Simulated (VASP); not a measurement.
**Pt: single point with LDA**

Crystal: Pt.

```
CELL_PARAMETERS angstrom
0.00000 1.94679 1.94679
1.94679 0.00000 1.94679
1.94679 1.94679 0.00000
ATOMIC_POSITIONS crystal
Pt 0.00000 0.00000 0.00000
```

```json
{"Program": "VASP 6.6.1", "Task": "single point", "Functional": "LDA", "Potentials or basis": "VASP PAW LDA potentials, release 64 (Pt)", "Cutoff": "500 eV", "k mesh": "18 × 18 × 18", "Occupations": "gaussian, width 0.1 eV", "Spin": "no spin polarisation"}
```

```json
{"Pressure": "0.8 GPa", "Band gap on the k mesh": "zero (bands 5 and 6 overlap by 2.32 eV)"}
```

Levels at points of the mesh, in eV from the Fermi level:
```tsv
k point	band 2	band 3	band 4	band 5	band 6	band 7	band 8	band 9
(0.00, 0.00, 0.00)	-3.96	-3.96	-3.96	-1.69	-1.69	14.55	19.60	19.60
(0.50, 0.00, 0.00)	-4.02	-4.02	-0.57	0.05	0.05	5.99	14.13	19.04
(0.50, 0.50, 0.00)	-6.89	0.03	0.51	0.51	1.72	9.10	11.40	11.40
```

Wall time 18 s on 1 thread of Intel Xeon 8481C, on a shared host, peak memory 0.14 GiB.

Caveat: spin-orbit coupling is left out, which moves the levels of the heavy elements.
